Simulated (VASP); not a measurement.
InGa2N3, 12 atoms in the cell. The structure is orthorhombic, space group Cmc2_1 (No. 36). The conventional cell has a = 9.803 Å, b = 5.654 Å, c = 5.276 Å, α = 90.00°, β = 90.00°, γ = 90.00°. In (site symmetry m) has 4 N at 2.13 to 2.15 Å within 2.8 Å. Within 2.6 Å of Ga (site symmetry 1) lie 4 N at 1.93 to 1.94 Å. N (site symmetry 1) has 3 Ga at 1.93 to 1.94 Å and 1 In at 2.13 Å within 2.6 Å. N (site symmetry m) has 2 Ga at 1.93 Å and 2 In at 2.13 to 2.15 Å within 2.6 Å. 

- Program: VASP 6.6.1
- Task: single point
- Functional: PBE
- Potentials or basis: VASP PAW PBE potentials, release 64 (In_d, Ga_d, N)
- Cutoff: 520 eV
- k mesh: 6 × 6 × 6
- Occupations: gaussian, width 0.02 eV
- Spin: no spin polarisation
- Dipole correction: no
- Further INCAR settings: ALGO = Normal; EDIFF = 1e-06; NBANDS = 66

Potentials or basis: VASP PAW PBE potentials, release 64 (In_d, Ga_d, N).

Command:

```bash
$ cat potpaw_PBE.64/In_d/POTCAR potpaw_PBE.64/Ga_d/POTCAR potpaw_PBE.64/N/POTCAR > POTCAR
$ mpirun -np 1 vasp_std > vasp.out
```

Hardware: 1 thread of Intel(R) Xeon(R) Processor (Emerald Rapids), with other jobs on the host.

**Question.** How long does it take, and how much memory?

**Answer.** Run time: 20 min on 1 thread of Intel(R) Xeon(R) Processor (Emerald Rapids), with other jobs on the host, peak memory 0.52 GiB. Counts: scf iterations 16, k points 52.
